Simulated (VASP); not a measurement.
# Ga4CN4 in VASP: relaxation of the atoms with PBE

Aim: the relaxation of the atoms of Ga4CN4 with PBE.

Everything below comes from runs of VASP 6.6.1. Logs are shortened: lines on timing, memory, paths and dates and some standing lists are left out, and cuts for length are marked.

## 1. The cell of the first run

The cell holds a slab with vacuum, 9 atoms: a = 3.219 Å, b = 5.243 Å, c = 19.191 Å, α = 90.00°, β = 90.00°, γ = 90.00°.

## 2. Relaxation of the atoms, PBE, collinear spin

File INCAR:

```
PREC = Accurate
ENCUT = 520
EDIFF = 1E-7
ISMEAR = 0
SIGMA = 0.05
LREAL = F
LASPH = T
NELM = 200
ALGO = Normal
ISIF = 2
LWAVE = F
LCHARG = F
ISPIN = 2
MAGMOM = 0 0 0 0 0 0 0 0 2
LORBIT = 11
LDIPOL = T
IDIPOL = 3
DIPOL = 0.5 0.5 0.324
GGA = PE
IBRION = 2
NSW = 36
EDIFFG = -0.025
GGA_COMPAT = F
NELMIN = 4
NELMDL = -8
KPAR = 8
```

File KPOINTS:

```
Automatic mesh
0
Gamma
  8 5 1
```

File POSCAR:

```
Ga4CN4
1.0
    3.2186527183      0.0000000000      0.0000000000
    0.0000000000      5.2434880756      0.0000000000
    0.0000000000      0.0000000000     19.1910778357
Ga N C
4 4 1
Selective dynamics
Direct
    0.0000000000      0.0008659247      0.2084301900  F F F
    0.5000000000      0.5008659247      0.2568456576  F F F
    0.5000000000      0.9918618151      0.3610150165  F F F
    0.0000000000      0.4623164221      0.3897090822  F F F
    0.0000000000      0.6241340753      0.2084301900  F F F
    0.5000000000      0.1241340753      0.2568456576  F F F
    0.5000000000      0.6214454689      0.3602829978  F F F
    0.0000000000      0.1155219640      0.4007632037  F F F
    0.0000000000      0.1155219640      0.4778823740  F F T
```

Potentials or basis: VASP PAW PBE potentials, release 64 (Ga_d, N, C).

Launch:

```console
> cat potpaw_PBE.64/Ga_d/POTCAR potpaw_PBE.64/N/POTCAR potpaw_PBE.64/C/POTCAR > POTCAR
> mpirun -np 8 vasp_std > vasp.out
```

OUTCAR:

```text
PREC = Accurate
   ENCUT = 520
   EDIFF = 1E-7
   ISMEAR = 0
   LREAL = F
   LASPH = T
   NELM = 200
   ISIF = 2
   ISPIN = 2
   LORBIT = 11
   GGA = PE
   IBRION = 2
   NSW = 36
   EDIFFG = -0.025
   NELMIN = 4
   NELMDL = -8

 ion  position               nearest neighbor table
   1  0.000  0.001  0.208-   6 1.97   6 1.97   5 1.98
   2  0.500  0.501  0.257-   5 1.97   5 1.97   6 1.98   7 2.08
   3  0.500  0.992  0.361-   8 1.90   8 1.90   7 1.94   6 2.12
   4  0.000  0.462  0.390-   8 1.83   7 1.90   7 1.90   9 2.48
   5  0.000  0.624  0.208-   2 1.97   2 1.97   1 1.98
   6  0.500  0.124  0.257-   1 1.97   1 1.97   2 1.98   3 2.12
   7  0.500  0.621  0.360-   4 1.90   4 1.90   3 1.94   2 2.08
   8  0.000  0.116  0.401-   9 1.48   4 1.83   3 1.90   3 1.90
   9  0.000  0.116  0.478-   8 1.48   4 2.48

  LATTYP: Found a simple orthorhombic cell.
 ALAT       =     3.2186527183
 B/A-ratio  =     1.6290940758
 C/A-ratio  =     5.9624568151

  Lattice vectors:

 A1 = (   3.2186527183,   0.0000000000,   0.0000000000)
 A2 = (   0.0000000000,   5.2434880756,   0.0000000000)
 A3 = (   0.0000000000,   0.0000000000,  19.1910778357)

Analysis of symmetry for initial positions (statically):
=====================================================================
 Subroutine PRICEL returns:
 Original cell was already a primitive cell.

 Routine SETGRP: Setting up the symmetry group for a
 simple orthorhombic supercell.

 Subroutine GETGRP returns: Found  2 space group operations
 (whereof  2 operations were pure point group operations)
 out of a pool of  8 trial point group operations.

The static configuration has the point symmetry C_1h.

Analysis of symmetry for dynamics (positions and initial velocities):
=====================================================================
 Subroutine PRICEL returns:
 Original cell was already a primitive cell.

 Routine SETGRP: Setting up the symmetry group for a
 simple orthorhombic supercell.

 Subroutine GETGRP returns: Found  2 space group operations
 (whereof  2 operations were pure point group operations)
 out of a pool of  8 trial point group operations.

The dynamic configuration has the point symmetry C_1h.

Analysis of constrained symmetry for selective dynamics:
=====================================================================
 Subroutine PRICEL returns:
 Original cell was already a primitive cell.

 Routine SETGRP: Setting up the symmetry group for a
 simple orthorhombic supercell.

[... 173 lines left out ...]

  energy without entropy =      -49.12858064  energy(sigma->0) =      -49.12919339

------------------------ aborting loop because EDIFF is reached ----------------------------------------

  FORCE on cell =-STRESS in cart. coord.  units (eV):
  Direction    XX          YY          ZZ          XY          YZ          ZX
  --------------------------------------------------------------------------------------
  -------------------------------------------------------------------------------------
  Total        3.1217032      3.0609678     -3.3017557      0.0000000      3.2034036      0.0000000
  in kB       15.4421730     15.1417328    -16.3328412      0.0000000     15.8463216      0.0000000
  external PRESSURE =       4.7503549 kB  Pullay stress =       0.0000000 kB
[... 73 lines left out ...]
--------------------------------------- Ionic step        3  -------------------------------------------

 number of electron      75.9999999 magnetization       1.7005069

 dipolmoment           0.000000      0.000000      0.145675 electrons x Angstroem

 Free energy of the ion-electron system (eV)
  ---------------------------------------------------
  ext. energy  EPLUGINS =         0.00000000
  ---------------------------------------------------
  free energy    TOTEN  =       -49.17308092 eV

  energy without entropy =      -49.17198571  energy(sigma->0) =      -49.17253332

 E-fermi :  -1.1462     XC(G=0):  -4.5243

 val. band max:       -1.1462952944   @ k =   0.5000   0.0000   0.0000
 cond. band min:      -1.1143430430   @ k =   0.5000   0.2000   0.0000
 fundamental gap:      0.0319522514
 Fermi energy:        -1.1461898361

 spin component 1

 k-point     1 :       0.0000    0.0000    0.0000
  band No.  band energies     occupation
      1     -21.6564      1.00000
      2     -19.2554      1.00000
      3     -18.0978      1.00000
      4     -17.7813      1.00000
      5     -17.7545      1.00000
      6     -17.7225      1.00000
[... 724 lines left out ...]
     45       2.9273      0.00000
     46       3.9205      0.00000
 Fermi energy:        -1.1461898361

 spin component 2

 k-point     1 :       0.0000    0.0000    0.0000
  band No.  band energies     occupation
      1     -21.3998      1.00000
      2     -19.2199      1.00000
      3     -18.0626      1.00000
      4     -17.7612      1.00000
      5     -17.7140      1.00000
      6     -17.6562      1.00000
[... 724 lines left out ...]
     45       3.0840      0.00000
     46       4.0358      0.00000

------------------------ aborting loop because EDIFF is reached ----------------------------------------

 vacuum level on the upper side and lower side of the slab       (xc-potential included)         0.743        -0.779

  FORCE on cell =-STRESS in cart. coord.  units (eV):
  Direction    XX          YY          ZZ          XY          YZ          ZX
  --------------------------------------------------------------------------------------
  -------------------------------------------------------------------------------------
  Total        3.6319816      3.5086609     -1.4339081      0.0000000      3.4136000      0.0000000
  in kB       17.9663744     17.3563422     -7.0931335      0.0000000     16.8861032      0.0000000
  external PRESSURE =       9.4098610 kB  Pullay stress =       0.0000000 kB
[... 24 lines left out ...]
  FREE ENERGIE OF THE ION-ELECTRON SYSTEM (eV)
  ---------------------------------------------------
  free  energy   TOTEN  =       -49.1730809216 eV

  energy  without entropy=      -49.1719857124  energy(sigma->0) =      -49.17253332

 reached required accuracy - stopping structural energy minimisation

 vacuum level on the upper side and lower side of the slab         4.669         3.094

 total charge

# of ion       s       p       d       tot
------------------------------------------
    1        0.848   0.707  10.088  11.644
    2        0.796   0.823  10.143  11.761
    3        0.815   0.848  10.164  11.826
    4        0.820   0.891  10.159  11.869
    5        1.256   2.362   0.000   3.618
    6        1.254   2.428   0.000   3.682
    7        1.243   2.485   0.000   3.728
    8        1.254   2.641   0.000   3.896
    9        0.977   1.231   0.000   2.208
--------------------------------------------------
tot          9.263  14.415  40.554  64.232

 magnetization (x)

# of ion       s       p       d       tot
------------------------------------------
    1        0.019   0.024   0.001   0.044
    2        0.000   0.001   0.004   0.006
    3        0.051   0.028   0.011   0.089
    4        0.007   0.093   0.012   0.113
    5        0.003   0.020   0.000   0.023
    6        0.009   0.017   0.000   0.027
    7        0.005   0.016   0.000   0.021
    8        0.002   0.044   0.000   0.047
    9        0.033   0.503   0.000   0.537
--------------------------------------------------
tot          0.130   0.748   0.029   0.906
```

CONTCAR:

```text
Ga4CN4
   1.00000000000000
     3.2186527183000000    0.0000000000000000    0.0000000000000000
     0.0000000000000000    5.2434880756000002    0.0000000000000000
     0.0000000000000000    0.0000000000000000   19.1910778356999998
  Ga              N               C
     4     4     1
Selective dynamics
Direct
     0.0000000000000000    0.0008659247000011    0.2084301900000014   F   F   F
     0.5000000000000000    0.5008659247000011    0.2568456576000031   F   F   F
     0.5000000000000000    0.9918618151000018    0.3610150164999979   F   F   F
     0.0000000000000000    0.4623164221000025    0.3897090821999996   F   F   F
     0.0000000000000000    0.6241340752999989    0.2084301900000014   F   F   F
     0.5000000000000000    0.1241340752999989    0.2568456576000031   F   F   F
     0.5000000000000000    0.6214454688999993    0.3602829977999988   F   F   F
     0.0000000000000000    0.1155219640000027    0.4007632037000022   F   F   F
     0.0000000000000000    0.1155219640000027    0.4741659945201820   F   F   T

  0.00000000E+00  0.00000000E+00  0.00000000E+00
  0.00000000E+00  0.00000000E+00  0.00000000E+00
  0.00000000E+00  0.00000000E+00  0.00000000E+00
  0.00000000E+00  0.00000000E+00  0.00000000E+00
  0.00000000E+00  0.00000000E+00  0.00000000E+00
  0.00000000E+00  0.00000000E+00  0.00000000E+00
  0.00000000E+00  0.00000000E+00  0.00000000E+00
  0.00000000E+00  0.00000000E+00  0.00000000E+00
  0.00000000E+00  0.00000000E+00  0.00000000E+00
```

Wall time 4.6 min (8 MPI ranks of AMD EPYC 9R45 (Zen 5), shared host); peak memory 0.7 GiB.

What came out:

| Property | Result |
| --- | --- |
| Free energy | -49.1731 eV |
| Energy gained by relaxing | 4.8 meV/atom |
| Ionic steps | 3 |
| Net moment | 1.70 μB per cell |
| Site moments | Ga +0.04, +0.01, +0.09, +0.11; N +0.02, +0.03, +0.05 (each value once); C +0.54 μB |
| Valence electrons inside the program's atomic spheres | Ga 11.64, 11.76, 11.83, 11.87; N 3.62, 3.68, 3.73, 3.90; C 2.21 |

The path:
```tsv
step	energy change (eV)	largest force on free atoms (eV/Å)	pressure (GPa)
1	0.0000	1.1169	0.48
2	-0.0404	0.3274	0.81
3	-0.0433	0.0075	0.94
```

Final structure:
```
Ga N C
1.0
     3.21865    0.00000    0.00000
     0.00000    5.24349    0.00000
     0.00000    0.00000   19.19108
Ga N C
4 4 1
Direct
  0.00000 0.00087 0.20843
  0.50000 0.50087 0.25685
  0.50000 0.99186 0.36101
  0.00000 0.46232 0.38971
  0.00000 0.62413 0.20843
  0.50000 0.12413 0.25685
  0.50000 0.62145 0.36028
  0.00000 0.11552 0.40076
  0.00000 0.11552 0.47417
```

Caveat: a moment this small can come from the mesh or the smearing.
